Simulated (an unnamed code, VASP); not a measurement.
## YZr2: VASP beside the unnamed code

INCAR

```
SYSTEM = YZr2
ALGO = Fast
EDIFF = 1E-7
EDIFFG = -0.04
ENCUT = 600
GGA = PE
IBRION = 2
ISIF = 3
ISMEAR = 0
IVDW = 12
LASPH = .TRUE.
LCHARG = .FALSE.
LREAL = .FALSE.
LWAVE = .FALSE.
NELM = 80
NSW = 90
PREC = Accurate
SIGMA = 0.1
```

KPOINTS

```
k-points
0
G
  3 3 3
  0 0 0
```

Contents of POSCAR:

```
YZr2
1.0
    3.1340725200      1.8094576100      4.4263996900
   -3.1340725200      1.8094576100      4.4263996900
    0.0000000000     -3.6189152200      4.4263996900
Y Zr
1 2
Direct
    0.0893427100      0.0893427100      0.0893427100
    0.6666666700      0.6666666700      0.6666666700
    0.3333333300      0.3333333300      0.3333333300
```

Input for the unnamed code:

```yaml
crystal:
  lattice:
    - [3.13407252, 1.80945761, 4.42639969]
    - [-3.13407252, 1.80945761, 4.42639969]
    - [0.0, -3.61891522, 4.42639969]
  atoms:
    - { symbol: "Y", position: [0.08934271, 0.08934271, 0.08934271] }
    - { symbol: Zr, position: [0.66666667, 0.66666667, 0.66666667] }
    - { symbol: Zr, position: [0.33333333, 0.33333333, 0.33333333] }
basis:
  ecutwfc: 420
kpoints:
  mp_grid: { grid: [3, 3, 3] }
hamiltonian:
  xc: pbe
  dispersion: d3bj
scf:
  occupations: { method: gaussian, width: 0.1 }
  lower_state_search: "off"
output:
  forces: true
  stress: true
  eigenvalues: true
relax:
  adjacent_minimum: "off"
  f_tol: 0.04
  max_steps: 70
  cell: { stress_tol: 0.4 }
```

Alike in both runs: task relaxation of cell and atoms; functional PBE; dispersion D3(BJ); k mesh 3 × 3 × 3; occupations gaussian, width 0.1 eV; no spin polarisation.

|  | VASP | unnamed code |
| --- | --- | --- |
| version | VASP 6.6.1 | unnamed code |
| potentials or method | VASP PAW PBE potentials, release 64 (Y_sv, Zr_sv), cutoff 600 eV | scalar-relativistic, plane waves, PAW |
| valence electrons in the cell | 35 | 35 |

|  | VASP | unnamed code | unnamed code less VASP |
| --- | --- | --- | --- |
| gap on the k mesh at the Fermi level, each at its own relaxed structure (eV) | none | none | - |
| relaxed volume (Å³/atom) | 25.08 | 25.17 | +0.086 |
| relaxed length of the cell vector where the two differ most (Å) | 4.320 | 4.325 | +0.0044 |

A gap of «none» marks a metal or a gap that the smearing closes.

The k mesh is coarse, so the values compare programs but aren't converged. Noted on VASP's run: the volume moved by over 15 %.

Run times:

|  | VASP | unnamed code |
| --- | --- | --- |
| wall time | not given | 23 s |
| run on | 1 core | 1 thread |
| processor | Intel Xeon 6975P-C (Granite Rapids) | Arm Neoverse V2 |
| launch command | `mpirun -np 1 vasp_std > vasp.out` | `dft run input.yaml --threads 1 --pin off --max-ram 2560MiB --backend cpu --events-out ev --progress --plain --runs-dir out` |

Each time is that of a single run on a shared host, so it is rough. The unnamed code's time covers its whole relaxation, of 12 steps. The unnamed code was a development build. These times show the scale of the cost.
